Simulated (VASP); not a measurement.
# Ge2CN4 (Pm) in VASP: single point with r2SCAN

Aim: the single point of Ge2CN4 with r2SCAN.

Everything below comes from runs of VASP 6.6.1. Logs are shortened: lines on timing, memory, paths and dates and some standing lists are left out, and cuts for length are marked.

## Step 1: The cell of the first run

The structure is monoclinic, space group Pm (No. 6). Conventional cell: a = 7.313 Å, b = 2.924 Å, c = 7.394 Å, α = 90.00°, β = 116.96°, γ = 90.00°. Within 2.4 Å of Ge (site symmetry m) lie 4 N at 1.77 to 1.86 Å. Within 2.3 Å of Ge (site symmetry m) lie 4 N at 1.76 to 1.84 Å. Ge (site symmetry m) has 5 N at 1.83 to 2.41 Å within 2.5 Å. Within 2.4 Å of Ge (site symmetry m) lie 4 N at 1.84 to 1.93 Å. C (site symmetry m) has 4 N at 1.42 to 1.71 Å within 1.9 Å. Within 1.9 Å of C (site symmetry m) lie 4 N at 1.39 to 1.75 Å. N (site symmetry m) has 3 Ge at 1.80 to 1.84 Å within 2.4 Å. N (site symmetry m) has 2 C at 1.43 to 1.44 Å and 1 Ge at 1.84 Å within 1.9 Å.

## Step 2: Single point, r2SCAN

Input file POSCAR:

```
Ge2CN4
1.0
    7.3106396732      0.0000000000     -0.1717922171
    0.0000000000      2.9236568986      0.0000000000
   -3.8042508621      0.0000000000      6.6812448575
Ge C N
4 2 8
Direct
    0.6227667428      0.5000000000      0.8316518308
    0.8300594573      0.0000000000      0.2469978834
    0.2671774587      0.5000000000      0.4143887799
    0.1503902082      0.5000000000      0.7750105225
    0.7407120286      0.0000000000      0.5574188941
    0.4173907779      0.0000000000      0.2004852922
    0.3360763443      0.5000000000      0.6804753677
    0.6429989126      0.0000000000      0.3404723229
    0.6514012018      0.5000000000      0.6045828634
    0.7348872715      0.0000000000      0.9802051933
   -0.0327158475      0.0000000000      0.6836129834
    0.9855547561      0.5000000000      0.3448402390
    0.2850553919      0.0000000000      0.2808220781
    0.3682452959      0.5000000000      0.0590357494
```

Input file INCAR.step1:

```
SYSTEM = Ge2CN4
ALGO     = Normal         ! electronic algorithm
EDIFF    = 1E-4           ! SCF threshold, eV
ENCUT    = 520            ! plane-wave cutoff, eV
GGA      = PE             ! functional
ISMEAR   = 0              ! smearing method
LASPH    = .TRUE.         ! aspherical terms in the spheres
LCHARG   = .FALSE.        ! write CHGCAR
LREAL    = .FALSE.        ! projectors in reciprocal space
LWAVE    = .TRUE.         ! write WAVECAR
NBANDS   = 65             ! bands
NELM     = 60             ! most SCF steps
PREC     = Accurate       ! precision mode
SIGMA    = 0.01           ! smearing width, eV
```

Input file INCAR.step2:

```
SYSTEM = Ge2CN4
ALGO     = Normal         ! electronic algorithm
EDIFF    = 1E-7           ! SCF threshold, eV
ENCUT    = 520            ! plane-wave cutoff, eV
ISIF     = 2              ! what is computed and relaxed
ISMEAR   = 0              ! smearing method
ISTART   = 1            
LASPH    = .TRUE.         ! aspherical terms in the spheres
LCHARG   = .FALSE.        ! write CHGCAR
LMIXTAU  = .TRUE.       
LREAL    = .FALSE.        ! projectors in reciprocal space
LWAVE    = .FALSE.        ! write WAVECAR
METAGGA  = R2SCAN         ! meta-GGA
NBANDS   = 65             ! bands
NELM     = 60             ! most SCF steps
PREC     = Accurate       ! precision mode
SIGMA    = 0.01           ! smearing width, eV
```

Input file KPOINTS:

```
k-points
0
G
  4 8 4
  0 0 0
```

Potentials or basis: VASP PAW PBE potentials, release 64 (Ge_d, C, N).

Launch:

```
cat potpaw_PBE.64/Ge_d/POTCAR potpaw_PBE.64/C/POTCAR potpaw_PBE.64/N/POTCAR > POTCAR
cp INCAR.step1 INCAR
mpirun -np 1 vasp_std > vasp.out
cp INCAR.step2 INCAR
mpirun -np 1 vasp_std > vasp.out
```

OUTCAR:

```text
SYSTEM = Ge2CN4
   EDIFF = 1E-7
   ENCUT = 520
   ISIF = 2
   ISMEAR = 0
   ISTART = 1
   LASPH = .TRUE.
   LREAL = .FALSE.
   METAGGA = R2SCAN
   NELM = 60
   PREC = Accurate

 ion  position               nearest neighbor table
   1  0.623  0.500  0.832-  10 1.77  10 1.77   7 1.80   9 1.86   3 2.91
   2  0.830  0.000  0.247-  12 1.76  12 1.76  10 1.79   8 1.84
   3  0.267  0.500  0.414-  13 1.83  13 1.83   7 1.84  12 1.84   1 2.91
   4  0.150  0.500  0.775-   7 1.84  11 1.86  11 1.86  14 1.93
   5  0.741  0.000  0.557-  11 1.42   8 1.44   9 1.71   9 1.71
   6  0.417  0.000  0.200-  13 1.39   8 1.43  14 1.75  14 1.75
   7  0.336  0.500  0.680-   1 1.80   3 1.84   4 1.84
   8  0.643  0.000  0.340-   6 1.43   5 1.44   2 1.84
   9  0.651  0.500  0.605-   5 1.71   5 1.71   1 1.86
  10  0.735  0.000  0.980-   1 1.77   1 1.77   2 1.79
  11  0.967  0.000  0.684-   5 1.42   4 1.86   4 1.86
  12  0.986  0.500  0.345-   2 1.76   2 1.76   3 1.84
  13  0.285  0.000  0.281-   6 1.39   3 1.83   3 1.83
  14  0.368  0.500  0.059-   6 1.75   6 1.75   4 1.93

  LATTYP: Found a simple monoclinic cell.
 ALAT       =     7.3126578614
 B/A-ratio  =     0.3998076970
 C/A-ratio  =     1.0110911066
 COS(beta)  =    -0.4534224301

  Lattice vectors:

 A1 = (   7.3106396732,   0.0000000000,  -0.1717922171)
 A2 = (   0.0000000000,  -2.9236568986,   0.0000000000)
 A3 = (  -3.5063888111,   0.0000000000,  -6.5094526404)

Analysis of symmetry for initial positions (statically):
=====================================================================
 Subroutine PRICEL returns:
 Original cell was already a primitive cell.

 Routine SETGRP: Setting up the symmetry group for a
 simple monoclinic supercell.

 Subroutine GETGRP returns: Found  2 space group operations
 (whereof  2 operations were pure point group operations)
 out of a pool of  4 trial point group operations.

The static configuration has the point symmetry C_1h.

Analysis of symmetry for dynamics (positions and initial velocities):
=====================================================================
 Subroutine PRICEL returns:
 Original cell was already a primitive cell.

 Routine SETGRP: Setting up the symmetry group for a
 simple monoclinic supercell.

 Subroutine GETGRP returns: Found  2 space group operations
 (whereof  2 operations were pure point group operations)
 out of a pool of  4 trial point group operations.

The dynamic configuration has the point symmetry C_1h.

 Subroutine INISYM returns: Found  2 space group operations
 (whereof  2 operations are pure point group operations),
 and found     1 'primitive' translations

----------------------------------------------------------------------------------------

                                     Primitive cell

  volume of cell :     140.8929

  direct lattice vectors                    reciprocal lattice vectors
     7.310639673  0.000000000 -0.171792217     0.138641982  0.000000000  0.078941708
     0.000000000  2.923656899  0.000000000     0.000000000  0.342037399  0.000000000
    -3.804250862  0.000000000  6.681244858     0.003564847  0.000000000  0.151702503

  length of vectors
     7.312657861  2.923656899  7.688391084     0.159541193  0.342037399  0.151744383

  position of ions in fractional coordinates (direct lattice)
     0.622766743  0.500000000  0.831651831
     0.830059457  0.000000000  0.246997883
     0.267177459  0.500000000  0.414388780
     0.150390208  0.500000000  0.775010522
     0.740712029  0.000000000  0.557418894
     0.417390778  0.000000000  0.200485292
     0.336076344  0.500000000  0.680475368
     0.642998913  0.000000000  0.340472323
     0.651401202  0.500000000  0.604582863
     0.734887271  0.000000000  0.980205193
     0.967284152  0.000000000  0.683612983
     0.985554756  0.500000000  0.344840239
     0.285055392  0.000000000  0.280822078
     0.368245296  0.500000000  0.059035749

  ion indices of the primitive-cell ions
   primitive index   ion index
                 1           1
                 2           2
                 3           3
                 4           4
                 5           5
                 6           6
                 7           7
                 8           8
                 9           9
                10          10
                11          11
                12          12
                13          13
                14          14

----------------------------------------------------------------------------------------

 KPOINTS: k-points

Automatic generation of k-mesh.
 Grid dimensions read from file:
 generate k-points for:    4    8    4

 Generating k-lattice:

  Cartesian coordinates                     Fractional coordinates (reciprocal lattice)
     0.034660495  0.000000000  0.019735427     0.250000000  0.000000000  0.000000000
     0.000000000  0.042754675  0.000000000     0.000000000  0.125000000  0.000000000
     0.000891212  0.000000000  0.037925626     0.000000000  0.000000000  0.250000000

  Length of vectors
     0.039885298  0.042754675  0.037936096

  Shift w.r.t. Gamma in fractional coordinates (k-lattice)
     0.000000000  0.000000000  0.000000000

 Subroutine IBZKPT returns following result:
 ===========================================

 Found     50 irreducible k-points:

 Following reciprocal coordinates:
            Coordinates               Weight
  0.000000  0.000000  0.000000      1.000000
  0.250000  0.000000  0.000000      2.000000
  0.500000  0.000000  0.000000      1.000000
  0.000000  0.125000  0.000000      2.000000
  0.250000  0.125000  0.000000      4.000000
  0.500000  0.125000  0.000000      2.000000
[... 16 lines left out ...]
 -0.250000  0.125000  0.250000      4.000000
  0.000000  0.250000  0.250000      4.000000
 [... further k-points ...]
   k-points           NKPTS =     50   k-points in BZ     NKDIM =     50   number of bands    NBANDS=     65
   number of dos      NEDOS =    301   number of ions     NIONS =     14
   total plane-waves  NPLWV =  77760
   dimension x,y,z NGX =    54 NGY =   24 NGZ =   60
   dimension x,y,z NGXF=   108 NGYF=   48 NGZF=  120
   ions per type =               4   2   8
   NGX,Y,Z   is equivalent  to a cutoff of  12.28, 13.65, 12.97 a.u.
   NGXF,Y,Z  is equivalent  to a cutoff of  24.55, 27.29, 25.95 a.u.
 SYSTEM =  Ge2CN4
   PREC   = accura    normal or accurate (medium, high low for compatibility)
   ISTART =      1    job   : 0-new  1-cont  2-samecut
   ICHARG =      0    charge: 1-file 2-atom 10-const
   ISPIN  =      1    spin polarized calculation?
   LNONCOLLINEAR =      F non collinear calculations
   LSORBIT =      F    spin-orbit coupling
   LASPH  =      T    aspherical Exc in radial PAW
   ENCUT  =  520.0 eV  38.22 Ry    6.18 a.u.  13.60  5.44 14.30*2*pi/ulx,y,z
   NELM   =     60;   NELMIN=  2; NELMDL=  0     # of ELM steps
   EDIFF  = 0.1E-06   stopping-criterion for ELM
   LREAL  =      F    real-space projection
   EDIFFG = 0.1E-05   stopping-criterion for IOM
   NSW    =      0    number of steps for IOM
   IBRION =     -1    ionic relax: 0-MD 1-quasi-New 2-CG
   NFREE  =      0    steps in history (QN), initial steepest desc. (CG)
   ISIF   =      2    stress and relaxation
   ISYM   =      2    0-nonsym 1-usesym 2-fastsym
   POTIM  = 0.5000    time-step for ionic-motion
   TEBEG  =    0.0;   TEEND  =   0.0 temperature during run
   PSTRESS=    0.0 pullay stress
   NELECT =     104.0000    total number of electrons
   NUPDOWN=      -1.0000    fix difference up-down
   EMIN   =  10.00;   EMAX   =-10.00  energy-range for DOS
   EFERMI =   0.00;   METHOD = LEGACY
   ISMEAR =     0;   SIGMA  =   0.01  broadening in eV -4-tet -1-fermi 0-gaus
   EFERMI_NEDOS =   21; number of points for ismear=-14 and -15
   IALGO  =     38    algorithm
   IMIX   =      4    mixing-type and parameters
     AMIX     =   0.40;   BMIX     =  1.00
     AMIX_MAG =   1.60;   BMIX_MAG =  1.00
  volume/ion in A,a.u.               =      10.06        67.91
  Fermi-wavevector in a.u.,A,eV,Ry     =   1.479527  2.795901 29.783160  2.189001
  Thomas-Fermi vector in A             =   2.593674
   LORBIT       =      0    0 simple, 1 ext, 2 COOP (PROOUT), +10 PAW based schemes
   METAGGA = R2SCAN    functional components
   LHFCALC =     F    Hartree Fock is set to
   AEXX    =    0.0000 exact exchange contribution
   IVDW    =     0    specifies the selected vdW correction
   LEPSILON=     F    determine dielectric tensor
   LRPA    =     F    only Hartree local field effects (RPA)
 non-spin polarized calculation
 Gauss-broadening in eV      SIGMA  =   0.01
  energy-cutoff  :      520.00
  volume of cell :      140.89
 maximum number of plane-waves:      3826
   NGX = 27   NGY = 11   NGZ = 29

 number of electron     104.0000022 magnetization

 Free energy of the ion-electron system (eV)
  ---------------------------------------------------
  ext. energy  EPLUGINS =         0.00000000
  ---------------------------------------------------
  free energy    TOTEN  =      -143.74096951 eV

  energy without entropy =     -143.74096951  energy(sigma->0) =     -143.74096951

 E-fermi :   5.8085     XC(G=0): -12.3865

 val. band max:        5.7458738068   @ k =   0.5000   0.0000   0.2500
 cond. band min:       7.2615731127   @ k =   0.0000   0.0000   0.0000
 fundamental gap:      1.5156993059
 Fermi energy:         5.8085277155

 k-point     1 :       0.0000    0.0000    0.0000
  band No.  band energies     occupation
      1     -19.8749      2.00000
      2     -19.7140      2.00000
      3     -19.6847      2.00000
      4     -19.6192      2.00000
      5     -19.5700      2.00000
      6     -19.5560      2.00000
[... 56 lines left out ...]
     63      13.0499      0.00000
     64      13.6802      0.00000

 k-point     2 :       0.2500    0.0000    0.0000
  band No.  band energies     occupation
      1     -19.8749      2.00000
      2     -19.7140      2.00000
      3     -19.6846      2.00000
      4     -19.6192      2.00000
      5     -19.5701      2.00000
      6     -19.5551      2.00000
[... 1463 lines left out ...]
     63      13.5905      0.00000
     64      13.7190      0.00000

 k-point    24 :       0.0000    0.2500    0.2500
  band No.  band energies     occupation
      1     -19.8292      2.00000
      2     -19.7395      2.00000
      3     -19.6778      2.00000
      4     -19.6428      2.00000
      5     -19.5631      2.00000
      6     -19.5085      2.00000
[... 56 lines left out ...]
     63      13.6245      0.00000
     64      13.9503      0.00000

 [... further k-points ...]

 [bands above 64 left out]

------------------------ aborting loop because EDIFF is reached ----------------------------------------

  FORCE on cell =-STRESS in cart. coord.  units (eV):
  Direction    XX          YY          ZZ          XY          YZ          ZX
  --------------------------------------------------------------------------------------
  -------------------------------------------------------------------------------------
  Total        0.6725711      0.5514836      0.6845816      0.0000000      0.0000000     -0.0006247
  in kB        7.6482087      6.2712509      7.7847880      0.0000000      0.0000000     -0.0071033
  external PRESSURE =       7.2347492 kB  Pullay stress =       0.0000000 kB

 VOLUME and BASIS-vectors are now :
 -----------------------------------------------------------------------------
  energy-cutoff  :      520.00
  volume of cell :      140.89
      direct lattice vectors                 reciprocal lattice vectors
     7.310639673  0.000000000 -0.171792217     0.138641982  0.000000000  0.078941708
     0.000000000  2.923656899  0.000000000     0.000000000  0.342037399  0.000000000
    -3.804250862  0.000000000  6.681244858     0.003564847  0.000000000  0.151702503

 POSITION                                       TOTAL-FORCE (eV/Angst)
 -----------------------------------------------------------------------------------
      1.38901      1.46183      5.44948         0.011813      0.000000      0.011950
      5.12862      0.00000      1.50766        -0.004387      0.000000      0.005212
      0.37680      1.46183      2.72273         0.020783      0.000000      0.016590
     -1.84889      1.46183      5.15220         0.001398      0.000000      0.014635
      3.29452      0.00000      3.59700        -0.048055      0.000000      0.026499
      2.28870      0.00000      1.26779         0.029725      0.000000     -0.090479
     -0.13177      1.46183      4.48869        -0.016639      0.000000      0.003211
      3.40549      0.00000      2.16432         0.025762      0.000000     -0.017273
      2.46217      1.46183      3.92746         0.003227      0.000000     -0.027418
      1.64355      0.00000      6.42274         0.020186      0.000000      0.006728
      4.47083      0.00000      4.40121         0.005660      0.000000      0.015348
      5.89318      1.46183      2.13465        -0.003893      0.000000      0.022564
      1.01562      0.00000      1.82727        -0.052320      0.000000     -0.006231
      2.46752      1.46183      0.33117         0.006740      0.000000      0.018665
 -----------------------------------------------------------------------------------
    total drift:                                0.011539     -0.000000      0.008352

  FREE ENERGIE OF THE ION-ELECTRON SYSTEM (eV)
  ---------------------------------------------------
  free  energy   TOTEN  =      -143.7409695059 eV

  energy  without entropy=     -143.7409695059  energy(sigma->0) =     -143.74096951
```

Run time: 38 min. Hardware: 1 thread of Oxide Virtual Turin-like, shared host; peak memory 0.48 GiB.

What came out:

- Free energy: -143.7410 eV
- Pressure: 0.7 GPa
- Largest force: 0.095 eV/Å
- Band gap on the k mesh: 1.52 eV (least direct gap 1.54 eV)

Forces in eV/Å, atoms in the order of the input:
```
Ge   0.012  0.000  0.012
Ge  -0.004  0.000  0.005
Ge   0.021  0.000  0.017
Ge   0.001  0.000  0.015
C   -0.048  0.000  0.026
C    0.030  0.000 -0.090
N   -0.017  0.000  0.003
N    0.026  0.000 -0.017
N    0.003  0.000 -0.027
N    0.020  0.000  0.007
N    0.006  0.000  0.015
N   -0.004  0.000  0.023
N   -0.052  0.000 -0.006
N    0.007  0.000  0.019
```

Stress tensor (GPa, compression positive):
```
0.76 0.00 0.00
0.00 0.63 0.00
0.00 0.00 0.78
```

Levels at points of the mesh, in eV from the valence-band top:
| k point | band 48 | band 49 | band 50 | band 51 | band 52 | band 53 | band 54 | band 55 | band 56 | band 57 |
| --- | --- | --- | --- | --- | --- | --- | --- | --- | --- | --- |
| (0.00, 0.00, 0.00) | -0.93 | -0.52 | -0.36 | -0.30 | -0.03 | 1.52 | 1.87 | 3.82 | 4.63 | 5.22 |
| (0.50, 0.00, 0.00) | -1.41 | -1.08 | -0.35 | -0.32 | 0.00 | 1.69 | 2.01 | 4.64 | 4.99 | 5.05 |
| (0.00, 0.50, 0.00) | -1.50 | -1.46 | -1.38 | -1.35 | -1.00 | 3.48 | 4.33 | 5.04 | 5.20 | 6.24 |
| (0.50, 0.50, 0.00) | -1.67 | -1.55 | -1.08 | -0.91 | -0.74 | 3.42 | 4.56 | 5.40 | 5.41 | 5.88 |
| (0.00, 0.00, 0.50) | -1.56 | -1.11 | -0.35 | -0.28 | -0.02 | 1.70 | 2.37 | 4.25 | 5.09 | 5.22 |
| (0.50, 0.00, 0.50) | -1.37 | -0.96 | -0.34 | -0.29 | -0.01 | 1.88 | 2.15 | 4.51 | 4.96 | 5.36 |
| (0.00, 0.50, 0.50) | -1.58 | -1.53 | -1.38 | -1.19 | -0.44 | 3.44 | 4.28 | 4.80 | 5.49 | 6.14 |
| (0.50, 0.50, 0.50) | -1.66 | -1.62 | -1.33 | -1.27 | -0.72 | 3.48 | 4.27 | 4.69 | 5.56 | 5.63 |

Caveat: the PAW data sets were made with another functional, which shifts forces and pressure a little.
